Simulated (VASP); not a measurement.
# Yb (Fm-3m) in VASP: notebook

Runs on Yb. Level: LDA. Tasks: single point, relaxation of cell and atoms.

All numbers are computed with VASP 6.6.1; they aren't measurements. Logs are shortened: lines on timing, memory, paths and dates and some standing lists are left out, and cuts for length are marked.

## 1. The cell of the first run

The structure is cubic, space group Fm-3m (No. 225). The conventional cell has a = 4.902 Å, b = 4.902 Å, c = 4.902 Å, α = 90.00°, β = 90.00°, γ = 90.00°. Yb (site symmetry m-3m) has 12 Yb at 3.47 Å within 4.6 Å.

## 2. Single point, LDA

Contents of INCAR:

```
PREC     = Accurate       # precision mode
ENCUT    = 600            # plane-wave cutoff, eV
EDIFF    = 1E-6           # SCF threshold, eV
ISMEAR   = 0              # smearing method
SIGMA    = 0.05           # smearing width, eV
LREAL    = F              # projectors in reciprocal space
LASPH    = T              # aspherical terms in the spheres
NELM     = 200            # most SCF steps
ALGO     = Normal         # electronic algorithm
ISIF     = 2              # what is computed and relaxed
LWAVE    = F              # write WAVECAR
LCHARG   = T              # write CHGCAR
GGA      = CA             # functional
LELF     = T              # ELF
LVHAR    = T            
NBANDS   = 18             # bands
GGA_COMPAT= F            
LMAXMIX  = 6              # l up to which the mixer works
```

Contents of KPOINTS:

```
Automatic mesh
0
Gamma
  7 7 7
```

Contents of POSCAR:

```
Yb
1.0
    0.0000000000      2.4511154459      2.4511154459
    2.4511154459      0.0000000000      2.4511154459
    2.4511154459      2.4511154459      0.0000000000
Yb
1
Direct
    0.0000000000      0.0000000000      0.0000000000
```

Potentials or basis: VASP PAW PBE potentials, release 64 (Yb).

Launch:

```sh
> cat potpaw_PBE.64/Yb/POTCAR > POTCAR
> mpirun -np 1 vasp_std > vasp.out
```

OUTCAR:

```text
PREC = Accurate
   ENCUT = 600
   EDIFF = 1E-6
   ISMEAR = 0
   LREAL = F
   LASPH = T
   NELM = 200
   ISIF = 2
   GGA = CA

 ion  position               nearest neighbor table
   1  0.000  0.000  0.000-

  LATTYP: Found a face centered cubic cell.
 ALAT       =     4.9022308918

  Lattice vectors:

 A1 = (   0.0000000000,   2.4511154459,   2.4511154459)
 A2 = (   2.4511154459,   0.0000000000,   2.4511154459)
 A3 = (   2.4511154459,   2.4511154459,   0.0000000000)

Analysis of symmetry for initial positions (statically):
=====================================================================
 Subroutine PRICEL returns:
 Original cell was already a primitive cell.

 Routine SETGRP: Setting up the symmetry group for a
 face centered cubic supercell.

 Subroutine GETGRP returns: Found 48 space group operations
 (whereof 48 operations were pure point group operations)
 out of a pool of 48 trial point group operations.

The static configuration has the point symmetry O_h .

Analysis of symmetry for dynamics (positions and initial velocities):
=====================================================================
 Subroutine PRICEL returns:
 Original cell was already a primitive cell.

 Routine SETGRP: Setting up the symmetry group for a
 face centered cubic supercell.

 Subroutine GETGRP returns: Found 48 space group operations
 (whereof 48 operations were pure point group operations)
 out of a pool of 48 trial point group operations.

The dynamic configuration has the point symmetry O_h .

 Subroutine INISYM returns: Found 48 space group operations
 (whereof 48 operations are pure point group operations),
 and found     1 'primitive' translations

----------------------------------------------------------------------------------------

                                     Primitive cell

  volume of cell :      29.4524

  direct lattice vectors                    reciprocal lattice vectors
     0.000000000  2.451115446  2.451115446    -0.203988760  0.203988760  0.203988760
     2.451115446  0.000000000  2.451115446     0.203988760 -0.203988760  0.203988760
     2.451115446  2.451115446  0.000000000     0.203988760  0.203988760 -0.203988760

  length of vectors
     3.466400707  3.466400707  3.466400707     0.353318896  0.353318896  0.353318896

  position of ions in fractional coordinates (direct lattice)
     0.000000000  0.000000000  0.000000000

  ion indices of the primitive-cell ions
   primitive index   ion index
                 1           1

----------------------------------------------------------------------------------------

 KPOINTS: Automatic mesh

Automatic generation of k-mesh.
 Grid dimensions read from file:
 generate k-points for:    7    7    7

 Generating k-lattice:

  Cartesian coordinates                     Fractional coordinates (reciprocal lattice)
    -0.029141251  0.029141251  0.029141251     0.142857143  0.000000000  0.000000000
     0.029141251 -0.029141251  0.029141251     0.000000000  0.142857143  0.000000000
     0.029141251  0.029141251 -0.029141251     0.000000000  0.000000000  0.142857143

  Length of vectors
     0.050474128  0.050474128  0.050474128

  Shift w.r.t. Gamma in fractional coordinates (k-lattice)
     0.000000000  0.000000000  0.000000000

 Subroutine IBZKPT returns following result:
 ===========================================

 Found     20 irreducible k-points:

 Following reciprocal coordinates:
            Coordinates               Weight
  0.000000  0.000000  0.000000      1.000000
  0.142857  0.000000  0.000000      8.000000
  0.285714  0.000000  0.000000      8.000000
  0.428571  0.000000  0.000000      8.000000
  0.142857  0.142857  0.000000      6.000000
  0.285714  0.142857  0.000000     24.000000
[... 12 lines left out ...]
 -0.428571  0.428571  0.142857     24.000000
 -0.285714  0.428571  0.142857     24.000000
   k-points           NKPTS =     20   k-points in BZ     NKDIM =     20   number of bands    NBANDS=     18
   number of dos      NEDOS =    301   number of ions     NIONS =      1
   total plane-waves  NPLWV =  21952
   dimension x,y,z NGX =    28 NGY =   28 NGZ =   28
   dimension x,y,z NGXF=    56 NGYF=   56 NGZF=   56
   ions per type =               1
   NGX,Y,Z   is equivalent  to a cutoff of  13.43, 13.43, 13.43 a.u.
   NGXF,Y,Z  is equivalent  to a cutoff of  26.86, 26.86, 26.86 a.u.
 SYSTEM =  unknown system
   PREC   = accura    normal or accurate (medium, high low for compatibility)
   ISTART =      0    job   : 0-new  1-cont  2-samecut
   ICHARG =      2    charge: 1-file 2-atom 10-const
   ISPIN  =      1    spin polarized calculation?
   LNONCOLLINEAR =      F non collinear calculations
   LSORBIT =      F    spin-orbit coupling
   LASPH  =      T    aspherical Exc in radial PAW
   ENCUT  =  600.0 eV  44.10 Ry    6.64 a.u.   6.92  6.92  6.92*2*pi/ulx,y,z
   NELM   =    200;   NELMIN=  2; NELMDL= -5     # of ELM steps
   EDIFF  = 0.1E-05   stopping-criterion for ELM
   LREAL  =      F    real-space projection
   EDIFFG = 0.1E-04   stopping-criterion for IOM
   NSW    =      0    number of steps for IOM
   IBRION =     -1    ionic relax: 0-MD 1-quasi-New 2-CG
   NFREE  =      0    steps in history (QN), initial steepest desc. (CG)
   ISIF   =      2    stress and relaxation
   ISYM   =      2    0-nonsym 1-usesym 2-fastsym
   POTIM  = 0.5000    time-step for ionic-motion
   TEBEG  =    0.0;   TEEND  =   0.0 temperature during run
   PSTRESS=    0.0 pullay stress
   NELECT =      24.0000    total number of electrons
   NUPDOWN=      -1.0000    fix difference up-down
   EMIN   =  10.00;   EMAX   =-10.00  energy-range for DOS
   EFERMI =   0.00;   METHOD = LEGACY
   ISMEAR =     0;   SIGMA  =   0.05  broadening in eV -4-tet -1-fermi 0-gaus
   EFERMI_NEDOS =   21; number of points for ismear=-14 and -15
   IALGO  =     38    algorithm
   IMIX   =      4    mixing-type and parameters
     AMIX     =   0.40;   BMIX     =  1.00
     AMIX_MAG =   1.60;   BMIX_MAG =  1.00
  volume/ion in A,a.u.               =      29.45       198.75
  Fermi-wavevector in a.u.,A,eV,Ry     =   1.529108  2.889595 31.812749  2.338171
  Thomas-Fermi vector in A             =   2.636774
   LORBIT       =      0    0 simple, 1 ext, 2 COOP (PROOUT), +10 PAW based schemes
   GGA     = CA    functional components
   LHFCALC =     F    Hartree Fock is set to
   AEXX    =    0.0000 exact exchange contribution
   IVDW    =     0    specifies the selected vdW correction
   LEPSILON=     F    determine dielectric tensor
   LRPA    =     F    only Hartree local field effects (RPA)
 non-spin polarized calculation
 Gauss-broadening in eV      SIGMA  =   0.05
  energy-cutoff  :      600.00
  volume of cell :       29.45
 maximum number of plane-waves:       998
   NGX = 13   NGY = 13   NGZ = 13

 number of electron      23.9999999 magnetization

 Free energy of the ion-electron system (eV)
  ---------------------------------------------------
  ext. energy  EPLUGINS =         0.00000000
  ---------------------------------------------------
  free energy    TOTEN  =        -4.18234060 eV

  energy without entropy =       -4.17941082  energy(sigma->0) =       -4.18087571

 E-fermi :   1.8753     XC(G=0): -10.7001

 val. band max:        1.8528912691   @ k =  -0.4286   0.4286   0.0000
 cond. band min:       1.8839539680   @ k =  -0.2857   0.4286   0.1429
 fundamental gap:      0.0310626989
 Fermi energy:         1.8753059075

 k-point     1 :       0.0000    0.0000    0.0000
  band No.  band energies     occupation
      1     -49.3588      2.00000
      2     -21.5628      2.00000
      3     -21.5628      2.00000
      4     -21.5628      2.00000
      5      -3.6065      2.00000
      6       1.3126      2.00000
[... 10 lines left out ...]
     17       7.4645      0.00000
     18      12.4962      0.00000

 k-point     2 :       0.1429    0.0000    0.0000
  band No.  band energies     occupation
      1     -49.3507      2.00000
      2     -21.6955      2.00000
      3     -21.5794      2.00000
      4     -21.5794      2.00000
      5      -3.0306      2.00000
      6       1.3167      2.00000
[... 10 lines left out ...]
     17       7.2003      0.00000
     18      13.4258      0.00000

 k-point     3 :       0.2857    0.0000    0.0000
  band No.  band energies     occupation
      1     -49.3323      2.00000
      2     -21.9809      2.00000
      3     -21.6165      2.00000
      4     -21.6165      2.00000
      5      -1.6027      2.00000
      6       1.3456      2.00000
[... 10 lines left out ...]
     17       7.6895      0.00000
     18      11.9275      0.00000

 k-point     4 :       0.4286    0.0000    0.0000
  band No.  band energies     occupation
      1     -49.3176      2.00000
      2     -22.1982      2.00000
      3     -21.6460      2.00000
      4     -21.6460      2.00000
      5      -0.3252      2.00000
      6       1.3585      2.00000
[... 10 lines left out ...]
     17       9.1014      0.00000
     18      11.1285      0.00000

 k-point     5 :       0.1429    0.1429    0.0000
  band No.  band energies     occupation
      1     -49.3480      2.00000
      2     -21.6923      2.00000
      3     -21.6082      2.00000
      4     -21.6082      2.00000
      5      -2.8390      2.00000
      6       1.3169      2.00000
[... 10 lines left out ...]
     17       7.7798      0.00000
     18      14.1915      0.00000

 k-point     6 :       0.2857    0.1429    0.0000
  band No.  band energies     occupation
      1     -49.3331      2.00000
      2     -21.9025      2.00000
      3     -21.6528      2.00000
      4     -21.6462      2.00000
      5      -1.6742      2.00000
      6       1.3350      2.00000
[... 223 lines left out ...]
 k-point    17 :       0.4286    0.2857    0.1429
  band No.  band energies     occupation
      1     -49.3194      2.00000
      2     -22.0178      2.00000
      3     -21.7729      2.00000
      4     -21.6725      2.00000
      5      -0.4140      2.00000
      6       1.3683      2.00000
[... 10 lines left out ...]
     17       9.4888      0.00000
     18      12.7128      0.00000

 k-point    18 :      -0.4286    0.2857    0.1429
  band No.  band energies     occupation
      1     -49.3083      2.00000
      2     -22.1008      2.00000
      3     -21.8548      2.00000
      4     -21.7145      2.00000
      5       0.9147      2.00000
      6       1.3563      2.00000
[... 10 lines left out ...]
     17       9.8405      0.00000
     18      11.0684      0.00000

 k-point    19 :      -0.4286    0.4286    0.1429
  band No.  band energies     occupation
      1     -49.3035      2.00000
      2     -22.1066      2.00000
      3     -21.8623      2.00000
      4     -21.7864      2.00000
      5       0.8367      2.00000
      6       1.4351      2.00000
[... 10 lines left out ...]
     17      10.1393      0.00000
     18      11.1023      0.00000

 k-point    20 :      -0.2857    0.4286    0.1429
  band No.  band energies     occupation
      1     -49.3023      2.00000
      2     -22.0235      2.00000
      3     -21.9838      2.00000
      4     -21.7756      2.00000
      5       1.2656      2.00000
      6       1.4077      2.00000
[... 10 lines left out ...]
     17       9.4087      0.00000
     18      11.8897      0.00000

------------------------ aborting loop because EDIFF is reached ----------------------------------------

  FORCE on cell =-STRESS in cart. coord.  units (eV):
  Direction    XX          YY          ZZ          XY          YZ          ZX
  --------------------------------------------------------------------------------------
  -------------------------------------------------------------------------------------
  Total       -0.0422475     -0.0422475     -0.0422475     -0.0000000      0.0000000      0.0000000
  in kB       -2.2982125     -2.2982125     -2.2982125     -0.0000000      0.0000000      0.0000000
  external PRESSURE =      -2.2982125 kB  Pullay stress =       0.0000000 kB

 VOLUME and BASIS-vectors are now :
 -----------------------------------------------------------------------------
  energy-cutoff  :      600.00
  volume of cell :       29.45
      direct lattice vectors                 reciprocal lattice vectors
     0.000000000  2.451115446  2.451115446    -0.203988760  0.203988760  0.203988760
     2.451115446  0.000000000  2.451115446     0.203988760 -0.203988760  0.203988760
     2.451115446  2.451115446  0.000000000     0.203988760  0.203988760 -0.203988760

 POSITION                                       TOTAL-FORCE (eV/Angst)
 -----------------------------------------------------------------------------------
      0.00000      0.00000      0.00000         0.000000      0.000000      0.000000
 -----------------------------------------------------------------------------------
    total drift:                               -0.000000     -0.000000     -0.000000

  FREE ENERGIE OF THE ION-ELECTRON SYSTEM (eV)
  ---------------------------------------------------
  free  energy   TOTEN  =        -4.1823406047 eV

  energy  without entropy=       -4.1794108223  energy(sigma->0) =       -4.18087571
```

Run time: 20 s. Hardware: 1 thread of Intel Xeon (Emerald Rapids), shared host; peak memory 0.16 GiB.

What came out:

| Property | Result |
| --- | --- |
| Free energy | -4.1823 eV |
| Pressure | -0.2 GPa |
| Band gap on the k mesh | zero (bands 12 and 13 overlap by 0.06 eV) |

Levels at points of the mesh, in eV from the Fermi level:
| k point | band 8 | band 9 | band 10 | band 11 | band 12 | band 13 | band 14 | band 15 | band 16 | band 17 |
| --- | --- | --- | --- | --- | --- | --- | --- | --- | --- | --- |
| (0.00, 0.00, 0.00) | -0.42 | -0.42 | -0.26 | -0.26 | -0.26 | 3.00 | 3.00 | 3.00 | 5.59 | 5.59 |

Caveat: the PAW data sets were made with another functional, which shifts forces and pressure a little; spin-orbit coupling is left out, which moves the levels of the heavy elements.

## 3. Relaxation of cell and atoms, LDA

This run uses another cell than the first one, of 41.28 Å³/atom.

Contents of INCAR:

```
PREC = Accurate
ENCUT = 600
EDIFF = 1E-7
ISMEAR = 0
SIGMA = 0.05
LREAL = F
LASPH = T
NELM = 200
ALGO = Normal
ISIF = 3
LWAVE = F
LCHARG = F
GGA = CA
IBRION = 2
NSW = 60
EDIFFG = -0.02
GGA_COMPAT = F
NELMIN = 4
LMAXMIX = 6
```

Contents of KPOINTS:

```
regular mesh
0
Gamma
  7 7 7
```

Contents of POSCAR:

```
Yb
1.0
    0.0000000000      2.7431000000      2.7431000000
    2.7431000000      0.0000000000      2.7431000000
    2.7431000000      2.7431000000      0.0000000000
Yb
1
Direct
    0.0000000000      0.0000000000      0.0000000000
```

Potentials or basis: VASP PAW PBE potentials, release 64 (Yb).

Launch:

```sh
> cat potpaw_PBE.64/Yb/POTCAR > POTCAR
> mpirun -np 1 vasp_std > vasp.out
```

Wall time 2.9 min (1 thread of Intel Xeon (Emerald Rapids), shared host); peak memory 0.19 GiB.

The run converged. Its results:

```
Free energy                           : -4.1865 eV
Relaxed volume                        : 29.41 Å³/atom
Relaxed cell                          : a = 3.465 Å, b = 3.465 Å, c = 3.465 Å, α = 60.00°, β = 60.00°, γ = 60.00°
Space group after relaxing (to 0.1 Å) : Fm-3m (No. 225)
Energy gained by relaxing             : 227.0 meV/atom
Ionic steps                           : 8
Pressure after relaxing               : 0.0 GPa
Band gap on the k mesh                : zero (bands 12 and 13 overlap by 0.06 eV)
```

The path:
```tsv
step	energy change (eV)	largest force (eV/Å)	pressure (GPa)	volume (Å³)
1	0.0000	0.0000	-4.69	41.28
2	-0.1710	0.0000	-2.62	34.48
3	-0.2095	0.0000	-2.19	31.99
4	-0.2157	0.0000	1.80	27.38
5	-0.2270	0.0000	0.11	29.22
6	-0.2270	0.0000	-0.22	29.44
7	-0.2270	0.0000	-0.17	29.43
8	-0.2270	0.0000	0.00	29.41
```

Final structure:
```yaml
crystal:
  lattice:
    - [0.00000, 2.44996, 2.44996]
    - [2.44996, 0.00000, 2.44996]
    - [2.44996, 2.44996, 0.00000]
  atoms:
    - { symbol: Yb, position: [0.00000, 0.00000, 0.00000] }
```

Levels at points of the mesh, in eV from the Fermi level:
```tsv
k point	band 9	band 10	band 11	band 12	band 13	band 14	band 15	band 16
(0.00, 0.00, 0.00)	-0.42	-0.26	-0.26	-0.26	3.01	3.01	3.01	5.60
```

Caveat: the volume moved by over 15 % at a fixed basis, so the end points are rough; the PAW data sets were made with another functional, which shifts forces and pressure a little; spin-orbit coupling is left out, which moves the levels of the heavy elements.

The gap in the log of VASP goes by the Fermi energy; the results here count the filled bands.